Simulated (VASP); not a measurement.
# Pt (P6_3/mmc) in VASP: relaxation of cell and atoms with PBEsol

Aim: the relaxation of cell and atoms of Pt with PBEsol.

All numbers are computed with VASP 6.6.1; they aren't measurements. Logs are shortened: lines on timing, memory, paths and dates and some standing lists are left out, and cuts for length are marked.

### 1 The cell of the first run

The structure is hexagonal, space group P6_3/mmc (No. 194). Conventional cell: a = 2.577 Å, b = 2.577 Å, c = 4.174 Å, α = 90.00°, β = 90.00°, γ = 120.00°. Within 3.4 Å of Pt (site symmetry -6m2) lie 12 Pt at 2.56 to 2.58 Å.

This isn't the form of Pt at room conditions, which is fcc.

### 2 Relaxation of cell and atoms, PBEsol, target pressure 120 GPa, at which the enthalpy is minimised

The input, INCAR:

```
SYSTEM = Pt
ALGO     = Normal         ! electronic algorithm
EDIFF    = 1E-7           ! SCF threshold, eV
EDIFFG   = -0.005         ! ionic threshold
ENCUT    = 500            ! plane-wave cutoff, eV
GGA      = PS             ! functional
GGA_COMPAT= .False.      
IBRION   = 2              ! ionic algorithm
ISIF     = 3              ! what is computed and relaxed
ISMEAR   = -1             ! smearing method
LASPH    = .True.         ! aspherical terms in the spheres
LCHARG   = .False.        ! write CHGCAR
LREAL    = .False.        ! projectors in reciprocal space
LWAVE    = .False.        ! write WAVECAR
NELM     = 120            ! most SCF steps
NELMIN   = 4            
NSW      = 60             ! ionic steps
PREC     = Accurate       ! precision mode
PSTRESS  = 1200.0       
SIGMA    = 0.05           ! smearing width, eV
```

The input, KPOINTS:

```
k-points
0
Gamma
  17 17 9
  0 0 0
```

The input, POSCAR:

```
Pt
1.0
    2.5766679844      0.0000000000      0.0000000000
   -1.2883339922      2.2314599316      0.0000000000
    0.0000000000      0.0000000000      4.1742021348
Pt
2
Direct
    0.3333333333      0.6666666667      0.2500000000
    0.6666666667      0.3333333333      0.7500000000
```

Potentials or basis: VASP PAW PBE potentials, release 64 (Pt).

Started as:

```console
cat potpaw_PBE.64/Pt/POTCAR > POTCAR
mpirun -np 1 vasp_std > vasp.out
```

OUTCAR:

```text
SYSTEM = Pt
   EDIFF = 1E-7
   EDIFFG = -0.005
   ENCUT = 500
   GGA = PS
   IBRION = 2
   ISIF = 3
   ISMEAR = -1
   LASPH = .True.
   LREAL = .False.
   NELM = 120
   NELMIN = 4
   NSW = 60
   PREC = Accurate
   PSTRESS = 1200.0

 ion  position               nearest neighbor table
   1  0.333  0.667  0.250-   2 2.56   2 2.56   2 2.56   2 2.56   2 2.56   2 2.56
   2  0.667  0.333  0.750-   1 2.56   1 2.56   1 2.56   1 2.56   1 2.56   1 2.56

  LATTYP: Found a hexagonal cell.
 ALAT       =     2.5766679844
 C/A-ratio  =     1.6200000000

  Lattice vectors:

 A1 = (   2.5766679844,   0.0000000000,   0.0000000000)
 A2 = (  -1.2883339922,   2.2314599316,   0.0000000000)
 A3 = (   0.0000000000,   0.0000000000,   4.1742021348)

Analysis of symmetry for initial positions (statically):
=====================================================================
 Subroutine PRICEL returns:
 Original cell was already a primitive cell.

 Routine SETGRP: Setting up the symmetry group for a
 hexagonal supercell.

 Subroutine GETGRP returns: Found 24 space group operations
 (whereof 12 operations were pure point group operations)
 out of a pool of 24 trial point group operations.

The static configuration has the point symmetry D_3d.
 The point group associated with its full space group is D_6h.

Analysis of symmetry for dynamics (positions and initial velocities):
=====================================================================
 Subroutine PRICEL returns:
 Original cell was already a primitive cell.

 Routine SETGRP: Setting up the symmetry group for a
 hexagonal supercell.

 Subroutine GETGRP returns: Found 24 space group operations
 (whereof 12 operations were pure point group operations)
 out of a pool of 24 trial point group operations.

The dynamic configuration has the point symmetry D_3d.
 The point group associated with its full space group is D_6h.

 Subroutine INISYM returns: Found 24 space group operations
 (whereof 12 operations are pure point group operations),
 and found     1 'primitive' translations

----------------------------------------------------------------------------------------

                                     Primitive cell

  volume of cell :      24.0005

  direct lattice vectors                    reciprocal lattice vectors
     2.576667984  0.000000000  0.000000000     0.388098120  0.224068554  0.000000000
    -1.288333992  2.231459932  0.000000000     0.000000000  0.448137108  0.000000000
     0.000000000  0.000000000  4.174202135     0.000000000  0.000000000  0.239566741

  length of vectors
     2.576667984  2.576667984  4.174202135     0.448137108  0.448137108  0.239566741

  position of ions in fractional coordinates (direct lattice)
     0.333333333  0.666666667  0.250000000
     0.666666667  0.333333333  0.750000000

  ion indices of the primitive-cell ions
   primitive index   ion index
                 1           1
                 2           2

----------------------------------------------------------------------------------------

 KPOINTS: k-points

Automatic generation of k-mesh.
 Grid dimensions read from file:
 generate k-points for:   17   17    9

 Generating k-lattice:

  Cartesian coordinates                     Fractional coordinates (reciprocal lattice)
     0.022829301  0.013180503  0.000000000     0.058823529  0.000000000  0.000000000
     0.000000000  0.026361006  0.000000000     0.000000000  0.058823529  0.000000000
     0.000000000  0.000000000  0.026618527     0.000000000  0.000000000  0.111111111

  Length of vectors
     0.026361006  0.026361006  0.026618527

  Shift w.r.t. Gamma in fractional coordinates (k-lattice)
     0.000000000  0.000000000  0.000000000

 Subroutine IBZKPT returns following result:
 ===========================================

 Found    165 irreducible k-points:

 Following reciprocal coordinates:
            Coordinates               Weight
  0.000000  0.000000  0.000000      1.000000
  0.058824 -0.000000  0.000000      6.000000
  0.117647  0.000000  0.000000      6.000000
  0.176471 -0.000000  0.000000      6.000000
  0.235294  0.000000  0.000000      6.000000
  0.294118 -0.000000  0.000000      6.000000
[... 16 lines left out ...]
  0.411765  0.117647  0.000000     12.000000
  0.176471  0.176471  0.000000      6.000000
 [... further k-points ...]
   k-points           NKPTS =    165   k-points in BZ     NKDIM =    165   number of bands    NBANDS=     14
   number of dos      NEDOS =    301   number of ions     NIONS =      2
   total plane-waves  NPLWV =  12000
   dimension x,y,z NGX =    20 NGY =   20 NGZ =   30
   dimension x,y,z NGXF=    40 NGYF=   40 NGZF=   60
   ions per type =               2
   NGX,Y,Z   is equivalent  to a cutoff of  12.90, 12.90, 11.95 a.u.
   NGXF,Y,Z  is equivalent  to a cutoff of  25.81, 25.81, 23.90 a.u.
 SYSTEM =  Pt
   PREC   = accura    normal or accurate (medium, high low for compatibility)
   ISTART =      0    job   : 0-new  1-cont  2-samecut
   ICHARG =      2    charge: 1-file 2-atom 10-const
   ISPIN  =      1    spin polarized calculation?
   LNONCOLLINEAR =      F non collinear calculations
   LSORBIT =      F    spin-orbit coupling
   LASPH  =      T    aspherical Exc in radial PAW
   ENCUT  =  500.0 eV  36.75 Ry    6.06 a.u.   4.70  4.70  7.61*2*pi/ulx,y,z
   NELM   =    120;   NELMIN=  4; NELMDL= -5     # of ELM steps
   EDIFF  = 0.1E-06   stopping-criterion for ELM
   LREAL  =      F    real-space projection
   EDIFFG = -.5E-02   stopping-criterion for IOM
   NSW    =     60    number of steps for IOM
   IBRION =      2    ionic relax: 0-MD 1-quasi-New 2-CG
   NFREE  =      1    steps in history (QN), initial steepest desc. (CG)
   ISIF   =      3    stress and relaxation
   ISYM   =      2    0-nonsym 1-usesym 2-fastsym
   POTIM  = 0.5000    time-step for ionic-motion
   TEBEG  =    0.0;   TEEND  =   0.0 temperature during run
   PSTRESS= 1200.0 pullay stress
   NELECT =      20.0000    total number of electrons
   NUPDOWN=      -1.0000    fix difference up-down
   EMIN   =  10.00;   EMAX   =-10.00  energy-range for DOS
   EFERMI =   0.00;   METHOD = LEGACY
   ISMEAR =    -1;   SIGMA  =   0.05  broadening in eV -4-tet -1-fermi 0-gaus
   EFERMI_NEDOS =   21; number of points for ismear=-14 and -15
   IALGO  =     38    algorithm
   IMIX   =      4    mixing-type and parameters
     AMIX     =   0.40;   BMIX     =  1.00
     AMIX_MAG =   1.60;   BMIX_MAG =  1.00
  volume/ion in A,a.u.               =      12.00        80.98
  Fermi-wavevector in a.u.,A,eV,Ry     =   1.540557  2.911231 32.290930  2.373316
  Thomas-Fermi vector in A             =   2.646627
   LORBIT       =      0    0 simple, 1 ext, 2 COOP (PROOUT), +10 PAW based schemes
   GGA     = PS    functional components
   LHFCALC =     F    Hartree Fock is set to
   AEXX    =    0.0000 exact exchange contribution
   IVDW    =     0    specifies the selected vdW correction
   LEPSILON=     F    determine dielectric tensor
   LRPA    =     F    only Hartree local field effects (RPA)
 conjugate gradient relaxation of ions
 non-spin polarized calculation
  energy-cutoff  :      500.00
  volume of cell :       24.00
 maximum number of plane-waves:       623
 NGX is ok and might be reduce to    20

--------------------------------------- Ionic step        1  -------------------------------------------

 number of electron      20.0000005 magnetization

 Free energy of the ion-electron system (eV)
  ---------------------------------------------------
  ext. energy  EPLUGINS =         0.00000000
  ---------------------------------------------------
  free energy    TOTEN  =       -11.92158302 eV

  energy without entropy =      -11.89759445  energy(sigma->0) =      -11.90958874

------------------------ aborting loop because EDIFF is reached ----------------------------------------

  FORCE on cell =-STRESS in cart. coord.  units (eV):
  Direction    XX          YY          ZZ          XY          YZ          ZX
  --------------------------------------------------------------------------------------
  -------------------------------------------------------------------------------------
  Total       16.9787871     16.9787871     20.3407407      0.0000000      0.0000000      0.0000000
  in kB     1133.4339459   1133.4339459   1357.8641314      0.0000000      0.0000000      0.0000000
  external PRESSURE =       8.2440078 kB  Pullay stress =    1200.0000000 kB
[... 213 lines left out ...]
  enthalpy is  TOTEN    =         6.0030621025 eV   P V=       17.9876101595

--------------------------------------- Ionic step        7  -------------------------------------------

 number of electron      19.9999999 magnetization

 Free energy of the ion-electron system (eV)
  ---------------------------------------------------
  ext. energy  EPLUGINS =         0.00000000
  ---------------------------------------------------
  free energy    TOTEN  =       -11.98334084 eV

  energy without entropy =      -11.96224625  energy(sigma->0) =      -11.97279355

 E-fermi :  16.0453     XC(G=0): -15.0048

 val. band max:       16.0440298474   @ k =   0.2941   0.2941   0.4444
 cond. band min:      16.0508018150   @ k =   0.2941   0.1765   0.1111
 fundamental gap:      0.0067719676
 Fermi energy:        16.0452743291

 k-point     1 :       0.0000    0.0000    0.0000
  band No.  band energies     occupation
      1       2.9477      2.00000
      2       5.8422      2.00000
      3      10.1939      2.00000
      4      10.7304      2.00000
      5      10.7304      2.00000
      6      11.3929      2.00000
      7      11.3929      2.00000
      8      12.9248      2.00000
      9      12.9248      2.00000
     10      14.2273      2.00000
     11      15.6562      1.99917
     12      15.6562      1.99917
     13      23.2101      0.00000
     14      30.0869      0.00000
[... 375 lines left out ...]
 k-point    24 :       0.1765    0.1765    0.0000
  band No.  band energies     occupation
      1       6.4385      2.00000
      2       8.2301      2.00000
      3       8.6115      2.00000
      4       8.6996      2.00000
      5      10.5168      2.00000
      6      10.5894      2.00000
      7      12.1573      2.00000
      8      12.3353      2.00000
      9      14.4574      2.00000
     10      15.3901      2.00000
     11      15.8201      1.97810
     12      22.8461      0.00000
     13      23.9100      0.00000
     14      29.3164      0.00000

 [... further k-points ...]

------------------------ aborting loop because EDIFF is reached ----------------------------------------

  FORCE on cell =-STRESS in cart. coord.  units (eV):
  Direction    XX          YY          ZZ          XY          YZ          ZX
  --------------------------------------------------------------------------------------
  -------------------------------------------------------------------------------------
  Total       17.9916756     17.9916756     17.9822425     -0.0000000     -0.0000000      0.0000000
  in kB     1200.3517863   1200.3517863   1199.7224365     -0.0000000     -0.0000000      0.0000000
  external PRESSURE =       0.1420030 kB  Pullay stress =    1200.0000000 kB
[... 17 lines left out ...]
  FREE ENERGIE OF THE ION-ELECTRON SYSTEM (eV)
  ---------------------------------------------------
  free  energy   TOTEN  =       -11.9833408417 eV

  energy  without entropy=      -11.9622462500  energy(sigma->0) =      -11.97279355

  enthalpy is  TOTEN    =         6.0030619282 eV   P V=       17.9864027699

 reached required accuracy - stopping structural energy minimisation
```

Wall time 4.2 min (1 thread of Intel Xeon 8481C, shared host); peak memory 0.18 GiB.

What came out:

```yaml
Free_energy: -11.9833 eV
Relaxed_volume: 12.01 Å³/atom
Relaxed_cell: a = 2.541 Å, b = 2.541 Å, c = 4.294 Å, α = 90.00°, β = 90.00°, γ = 120.00°
Space_group_after_relaxing_to_0.1_Å: P6_3/mmc (No. 194)
Energy_change_on_relaxing_the_run_minimises_the_enthalpy: -30.9 meV/atom
Ionic_steps: 7
Pressure_after_relaxing: 120.0 GPa
Band_gap_on_the_k_mesh: zero (bands 10 and 11 overlap by 1.85 eV)
```

The path:
```csv
step,energy change (eV),largest force (eV/Å),pressure (GPa),volume (Å³)
1,0.0000,0.0000,120.82,24.00
2,-0.1214,0.0000,116.79,24.16
3,-0.1239,0.0000,117.12,24.10
4,-0.1226,0.0000,117.15,24.10
5,0.4060,0.0000,141.40,23.44
6,-0.0630,0.0000,119.96,24.02
7,-0.0618,0.0000,120.01,24.01
```

Final structure:
```xyz
2
Lattice="2.5413 0.0000 0.0000 -1.2707 2.2008 0.0000 0.0000 0.0000 4.2936" Properties=species:S:1:pos:R:3 pbc="T T T"
Pt    0.0000    1.4672    1.0734
Pt    1.2707    0.7336    3.2202
```

Levels at points of the mesh, in eV from the Fermi level:
```
           k point  band 8  band 9  band 10  band 11  band 12  band 13
(0.00, 0.00, 0.00)   -3.12   -3.12    -1.82    -0.39    -0.39     7.16
```

Caveat: the cell is relaxed towards a set pressure, so the run minimises the enthalpy, not the energy; the PAW data sets were made with another functional, which shifts forces and pressure a little; spin-orbit coupling is left out, which moves the levels of the heavy elements.
